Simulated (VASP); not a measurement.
# HfSiO4 (I4_1/amd) in VASP: single point with PBE+D4

Aim: the single point of HfSiO4 with PBE+D4.

All numbers are computed with VASP 6.6.1; they aren't measurements. Logs are shortened: lines on timing, memory, paths and dates and some standing lists are left out, and cuts for length are marked.

## Step 1: The cell of the first run

It takes space group I4_1/amd (No. 141, tetragonal). The conventional cell has a = 6.572 Å, b = 6.572 Å, c = 5.963 Å, α = 90.00°, β = 90.00°, γ = 90.00°. Hf (site symmetry -4m2) has 8 O at 2.11 to 2.26 Å within 2.8 Å. Within 2.2 Å of Si (site symmetry -4m2) lie 4 O at 1.62 Å. Within 2.3 Å of O (site symmetry m) lie 1 Si at 1.62 Å and 2 Hf at 2.11 to 2.26 Å.

## Step 2: Single point, PBE+D4

File INCAR:

```
  PREC = Accurate
  ENCUT = 600
  EDIFF = 1E-6
  ISMEAR = 0
  SIGMA = 0.01
  LREAL = F
  LASPH = T
  NELM = 120
  ALGO = Normal
  ISIF = 2
  LWAVE = F
  LCHARG = F
  GGA = PE
  IVDW = 13
  NBANDS = 50
  GGA_COMPAT = F
```

File KPOINTS:

```
regular mesh
0
Gamma
  6 6 6
```

File POSCAR:

```
HfSiO4
1.0
   -3.2862500000      3.2862500000      2.9816000000
    3.2862500000     -3.2862500000      2.9816000000
    3.2862500000      3.2862500000     -2.9816000000
Hf Si O
2 2 8
Direct
    0.7500000000      0.2500000000      0.5000000000
    0.0000000000      0.0000000000      0.0000000000
    0.2500000000      0.7500000000      0.5000000000
    0.5000000000      0.5000000000      0.0000000000
    0.1353000000      0.3198000000      0.8155000000
    0.0698000000      0.7543000000      0.6845000000
    0.5043000000      0.3198000000      0.1845000000
    0.0698000000      0.3853000000      0.3155000000
    0.6147000000      0.9302000000      0.6845000000
    0.6802000000      0.8647000000      0.1845000000
    0.2457000000      0.9302000000      0.3155000000
    0.6802000000      0.4957000000      0.8155000000
```

Potentials or basis: VASP PAW PBE potentials, release 64 (Hf_pv, Si, O).

Started as:

```bash
$ cat potpaw_PBE.64/Hf_pv/POTCAR potpaw_PBE.64/Si/POTCAR potpaw_PBE.64/O/POTCAR > POTCAR
$ mpirun -np 1 vasp_std > vasp.out
```

OUTCAR:

```text
PREC = Accurate
   ENCUT = 600
   EDIFF = 1E-6
   ISMEAR = 0
   LREAL = F
   LASPH = T
   NELM = 120
   ISIF = 2
   GGA = PE
   IVDW = 13

 ion  position               nearest neighbor table
   1  0.750  0.250  0.500-   5 2.11   7 2.11  10 2.11  12 2.11   9 2.26   6 2.26   8 2.26  11 2.26
                             3 2.98   3 2.98   2 3.61   2 3.61   2 3.61   2 3.61
   2  0.000  0.000  0.000-   6 2.11   8 2.11   9 2.11  11 2.11   7 2.26  10 2.26   5 2.26  12 2.26
                             4 2.98   4 2.98   1 3.61   1 3.61   1 3.61   1 3.61
   3  0.250  0.750  0.500-   6 1.62   8 1.62   9 1.62  11 1.62   1 2.98   1 2.98
   4  0.500  0.500  0.000-   5 1.62   7 1.62  10 1.62  12 1.62   2 2.98   2 2.98
   5  0.135  0.320  0.816-   4 1.62   1 2.11   2 2.26
   6  0.070  0.754  0.684-   3 1.62   2 2.11   1 2.26
   7  0.504  0.320  0.184-   4 1.62   1 2.11   2 2.26
   8  0.070  0.385  0.316-   3 1.62   2 2.11   1 2.26
   9  0.615  0.930  0.684-   3 1.62   2 2.11   1 2.26
  10  0.680  0.865  0.184-   4 1.62   1 2.11   2 2.26
  11  0.246  0.930  0.316-   3 1.62   2 2.11   1 2.26
  12  0.680  0.496  0.816-   4 1.62   1 2.11   2 2.26

  LATTYP: Found a body centered tetragonal cell.
 ALAT       =     6.5725000000
 C/A-ratio  =     0.9072955496

  Lattice vectors:

 A1 = (  -3.2862500000,   3.2862500000,   2.9816000000)
 A2 = (   3.2862500000,  -3.2862500000,   2.9816000000)
 A3 = (   3.2862500000,   3.2862500000,  -2.9816000000)

Analysis of symmetry for initial positions (statically):
=====================================================================
 Subroutine PRICEL returns:
 Original cell was already a primitive cell.

 Routine SETGRP: Setting up the symmetry group for a
 body centered tetragonal supercell.

 Subroutine GETGRP returns: Found 16 space group operations
 (whereof  8 operations were pure point group operations)
 out of a pool of 16 trial point group operations.

The static configuration has the point symmetry D_2d.
 The point group associated with its full space group is D_4h.

Analysis of symmetry for dynamics (positions and initial velocities):
=====================================================================
 Subroutine PRICEL returns:
 Original cell was already a primitive cell.

 Routine SETGRP: Setting up the symmetry group for a
 body centered tetragonal supercell.

 Subroutine GETGRP returns: Found 16 space group operations
 (whereof  8 operations were pure point group operations)
 out of a pool of 16 trial point group operations.

The dynamic configuration has the point symmetry D_2d.
 The point group associated with its full space group is D_4h.

 Subroutine INISYM returns: Found 16 space group operations
 (whereof  8 operations are pure point group operations),
 and found     1 'primitive' translations

----------------------------------------------------------------------------------------

                                     Primitive cell

  volume of cell :     128.7984

  direct lattice vectors                    reciprocal lattice vectors
    -3.286250000  3.286250000  2.981600000     0.000000000  0.152149106  0.167695197
     3.286250000 -3.286250000  2.981600000     0.152149106  0.000000000  0.167695197
     3.286250000  3.286250000 -2.981600000     0.152149106  0.152149106  0.000000000

  length of vectors
     5.521667926  5.521667926  5.521667926     0.226431070  0.226431070  0.215171329

  position of ions in fractional coordinates (direct lattice)
     0.750000000  0.250000000  0.500000000
     0.000000000  0.000000000  0.000000000
     0.250000000  0.750000000  0.500000000
     0.500000000  0.500000000  0.000000000
     0.135300000  0.319800000  0.815500000
     0.069800000  0.754300000  0.684500000
     0.504300000  0.319800000  0.184500000
     0.069800000  0.385300000  0.315500000
     0.614700000  0.930200000  0.684500000
     0.680200000  0.864700000  0.184500000
     0.245700000  0.930200000  0.315500000
     0.680200000  0.495700000  0.815500000

  ion indices of the primitive-cell ions
   primitive index   ion index
                 1           1
                 2           2
                 3           3
                 4           4
                 5           5
                 6           6
                 7           7
                 8           8
                 9           9
                10          10
                11          11
                12          12

----------------------------------------------------------------------------------------

 KPOINTS: regular mesh

Automatic generation of k-mesh.
 Grid dimensions read from file:
 generate k-points for:    6    6    6

 Generating k-lattice:

  Cartesian coordinates                     Fractional coordinates (reciprocal lattice)
     0.000000000  0.025358184  0.027949200     0.166666667  0.000000000  0.000000000
     0.025358184  0.000000000  0.027949200     0.000000000  0.166666667  0.000000000
     0.025358184  0.025358184  0.000000000     0.000000000  0.000000000  0.166666667

  Length of vectors
     0.037738512  0.037738512  0.035861888

  Shift w.r.t. Gamma in fractional coordinates (k-lattice)
     0.000000000  0.000000000  0.000000000

 Subroutine IBZKPT returns following result:
 ===========================================

 Found     30 irreducible k-points:

 Following reciprocal coordinates:
            Coordinates               Weight
  0.000000  0.000000  0.000000      1.000000
  0.166667  0.000000  0.000000      8.000000
  0.333333 -0.000000  0.000000      8.000000
  0.500000  0.000000  0.000000      4.000000
  0.166667  0.166667 -0.000000      8.000000
  0.333333  0.166667  0.000000     16.000000
[... 16 lines left out ...]
 -0.333333 -0.333333  0.166667      8.000000
 -0.166667 -0.333333  0.166667      8.000000
 [... further k-points ...]
   k-points           NKPTS =     30   k-points in BZ     NKDIM =     30   number of bands    NBANDS=     50
   number of dos      NEDOS =    301   number of ions     NIONS =     12
   total plane-waves  NPLWV = 110592
   dimension x,y,z NGX =    48 NGY =   48 NGZ =   48
   dimension x,y,z NGXF=    96 NGYF=   96 NGZF=   96
   ions per type =               2   2   8
   NGX,Y,Z   is equivalent  to a cutoff of  14.45, 14.45, 14.45 a.u.
   NGXF,Y,Z  is equivalent  to a cutoff of  28.90, 28.90, 28.90 a.u.
 SYSTEM =  unknown system
   PREC   = accura    normal or accurate (medium, high low for compatibility)
   ISTART =      0    job   : 0-new  1-cont  2-samecut
   ICHARG =      2    charge: 1-file 2-atom 10-const
   ISPIN  =      1    spin polarized calculation?
   LNONCOLLINEAR =      F non collinear calculations
   LSORBIT =      F    spin-orbit coupling
   LASPH  =      T    aspherical Exc in radial PAW
   ENCUT  =  600.0 eV  44.10 Ry    6.64 a.u.  11.03 11.03 11.03*2*pi/ulx,y,z
   NELM   =    120;   NELMIN=  2; NELMDL= -5     # of ELM steps
   EDIFF  = 0.1E-05   stopping-criterion for ELM
   LREAL  =      F    real-space projection
   EDIFFG = 0.1E-04   stopping-criterion for IOM
   NSW    =      0    number of steps for IOM
   IBRION =     -1    ionic relax: 0-MD 1-quasi-New 2-CG
   NFREE  =      0    steps in history (QN), initial steepest desc. (CG)
   ISIF   =      2    stress and relaxation
   ISYM   =      2    0-nonsym 1-usesym 2-fastsym
   POTIM  = 0.5000    time-step for ionic-motion
   TEBEG  =    0.0;   TEEND  =   0.0 temperature during run
   PSTRESS=    0.0 pullay stress
   NELECT =      76.0000    total number of electrons
   NUPDOWN=      -1.0000    fix difference up-down
   EMIN   =  10.00;   EMAX   =-10.00  energy-range for DOS
   EFERMI =   0.00;   METHOD = LEGACY
   ISMEAR =     0;   SIGMA  =   0.01  broadening in eV -4-tet -1-fermi 0-gaus
   EFERMI_NEDOS =   21; number of points for ismear=-14 and -15
   IALGO  =     38    algorithm
   IMIX   =      4    mixing-type and parameters
     AMIX     =   0.40;   BMIX     =  1.00
     AMIX_MAG =   1.60;   BMIX_MAG =  1.00
  volume/ion in A,a.u.               =      10.73        72.43
  Fermi-wavevector in a.u.,A,eV,Ry     =   1.373122  2.594825 25.653301  1.885464
  Thomas-Fermi vector in A             =   2.498668
   LORBIT       =      0    0 simple, 1 ext, 2 COOP (PROOUT), +10 PAW based schemes
   GGA     = PE    functional components
   LHFCALC =     F    Hartree Fock is set to
   AEXX    =    0.0000 exact exchange contribution
   IVDW    =    13    specifies the selected vdW correction
   LEPSILON=     F    determine dielectric tensor
   LRPA    =     F    only Hartree local field effects (RPA)
 non-spin polarized calculation
 Gauss-broadening in eV      SIGMA  =   0.01
  energy-cutoff  :      600.00
  volume of cell :      128.80
 maximum number of plane-waves:      4324
 NGX is ok and might be reduce to    48
   NGX = 23   NGY = 23   NGZ = 23

 number of electron      76.0000006 magnetization

 Free energy of the ion-electron system (eV)
  ---------------------------------------------------
  ext. energy  EPLUGINS =         0.00000000
  ---------------------------------------------------
  free energy    TOTEN  =      -108.62496320 eV

  energy without entropy =     -108.62496320  energy(sigma->0) =     -108.62496320

 E-fermi :   3.4681     XC(G=0): -11.0932

 val. band max:        3.3078425543   @ k =   0.0000   0.0000   0.0000
 cond. band min:       8.7178391093   @ k =   0.3333   0.3333   0.1667
 fundamental gap:      5.4099965549
 Fermi energy:         3.4680845398

 k-point     1 :       0.0000    0.0000    0.0000
  band No.  band energies     occupation
      1     -26.0225      2.00000
      2     -26.0225      2.00000
      3     -25.9518      2.00000
      4     -25.9398      2.00000
      5     -25.8444      2.00000
      6     -25.8444      2.00000
[... 42 lines left out ...]
     49      12.6133      0.00000
     50      13.1588      0.00000

 k-point     2 :       0.1667    0.0000    0.0000
  band No.  band energies     occupation
      1     -26.0241      2.00000
      2     -26.0217      2.00000
      3     -25.9497      2.00000
      4     -25.9413      2.00000
      5     -25.8485      2.00000
      6     -25.8430      2.00000
[... 42 lines left out ...]
     49      12.5097      0.00000
     50      13.0932      0.00000

 k-point     3 :       0.3333   -0.0000    0.0000
  band No.  band energies     occupation
      1     -26.0273      2.00000
      2     -26.0161      2.00000
      3     -25.9730      2.00000
      4     -25.9157      2.00000
      5     -25.8617      2.00000
      6     -25.8403      2.00000
[... 42 lines left out ...]
     49      12.3905      0.00000
     50      12.9835      0.00000

 k-point     4 :       0.5000    0.0000    0.0000
  band No.  band energies     occupation
      1     -26.0288      2.00000
      2     -26.0052      2.00000
      3     -25.9928      2.00000
      4     -25.8900      2.00000
      5     -25.8811      2.00000
      6     -25.8389      2.00000
[... 999 lines left out ...]
 k-point    23 :      -0.3333   -0.3333    0.1667
  band No.  band energies     occupation
      1     -26.0351      2.00000
      2     -26.0239      2.00000
      3     -25.9518      2.00000
      4     -25.9415      2.00000
      5     -25.8456      2.00000
      6     -25.8376      2.00000
[... 42 lines left out ...]
     49      12.7050      0.00000
     50      13.0158      0.00000

 k-point    24 :      -0.1667   -0.3333    0.1667
  band No.  band energies     occupation
      1     -26.0290      2.00000
      2     -26.0274      2.00000
      3     -25.9544      2.00000
      4     -25.9418      2.00000
      5     -25.8439      2.00000
      6     -25.8388      2.00000
[... 42 lines left out ...]
     49      12.1727      0.00000
     50      13.0772      0.00000

 [... further k-points ...]

------------------------ aborting loop because EDIFF is reached ----------------------------------------

  DFT-D4 for vdW energy calculation

  Edisp (eV):   -2.39103

  FORCE on cell =-STRESS in cart. coord.  units (eV):
  Direction    XX          YY          ZZ          XY          YZ          ZX
  --------------------------------------------------------------------------------------
  -------------------------------------------------------------------------------------
  Total       1.57205     1.57205     2.61316     0.00000     0.00000     0.00000
  in kB      19.55535    19.55535    32.50623     0.00000     0.00000     0.00000
  external pressure =       23.87 kB  Pullay stress =        0.00 kB

 VOLUME and BASIS-vectors are now :
 -----------------------------------------------------------------------------
  energy-cutoff  :      600.00
  volume of cell :      128.80
      direct lattice vectors                 reciprocal lattice vectors
    -3.286250000  3.286250000  2.981600000     0.000000000  0.152149106  0.167695197
     3.286250000 -3.286250000  2.981600000     0.152149106  0.000000000  0.167695197
     3.286250000  3.286250000 -2.981600000     0.152149106  0.152149106  0.000000000

 POSITION                                       TOTAL-FORCE (eV/Angst)
 -----------------------------------------------------------------------------------
     -0.00000      3.28625      1.49080         0.000000      0.000000      0.000000
      0.00000      0.00000      0.00000        -0.000000      0.000000      0.000000
      3.28625     -0.00000      1.49080         0.000000      0.000000      0.000000
      0.00000      0.00000      2.98160        -0.000000      0.000000      0.000000
      3.28625      2.07362     -1.07457        -0.000000     -0.416367     -0.341451
      4.49888      0.00000      0.41623         0.416367      0.000000     -0.341451
      0.00000      1.21263      1.90703         0.000000      0.416367     -0.341451
      2.07362      0.00000      0.41623        -0.416367      0.000000     -0.341451
      3.28625      1.21263      2.56537         0.000000      0.416367      0.341451
      1.21263     -0.00000      4.05617         0.416367      0.000000      0.341451
      3.28625     -1.21263      2.56537        -0.000000     -0.416367      0.341451
      2.07362      3.28625      1.07457        -0.416367      0.000000      0.341451
 -----------------------------------------------------------------------------------
    total drift:                               -0.000000     -0.000000      0.000000

  FREE ENERGIE OF THE ION-ELECTRON SYSTEM (eV)
  ---------------------------------------------------
  free  energy   TOTEN  =      -111.0159907292 eV

  energy  without entropy=     -111.0159907292  energy(sigma->0) =     -111.01599073
```

Run time: 7 min. Hardware: 1 thread of Oxide Virtual Turin-like, shared host; peak memory 0.4 GiB.

What came out:

```
Free energy                : -111.0160 eV
Pressure                   : 2.4 GPa
Largest force              : 0.538 eV/Å
Band gap on the k mesh     : 5.41 eV (least direct gap 5.77 eV)
Dispersion energy per atom : -0.199 eV
```

Forces on the atoms (eV/Å):
```
Hf   0.000  0.000  0.000
Hf   0.000  0.000  0.000
Si   0.000  0.000  0.000
Si   0.000  0.000  0.000
O    0.000 -0.416 -0.341
O    0.416  0.000 -0.341
O    0.000  0.416 -0.341
O   -0.416  0.000 -0.341
O    0.000  0.416  0.341
O    0.416  0.000  0.341
O    0.000 -0.416  0.341
O   -0.416  0.000  0.341
```

Caveat: spin-orbit coupling is left out, which moves the levels of the heavy elements. A k mesh can miss the band edges.
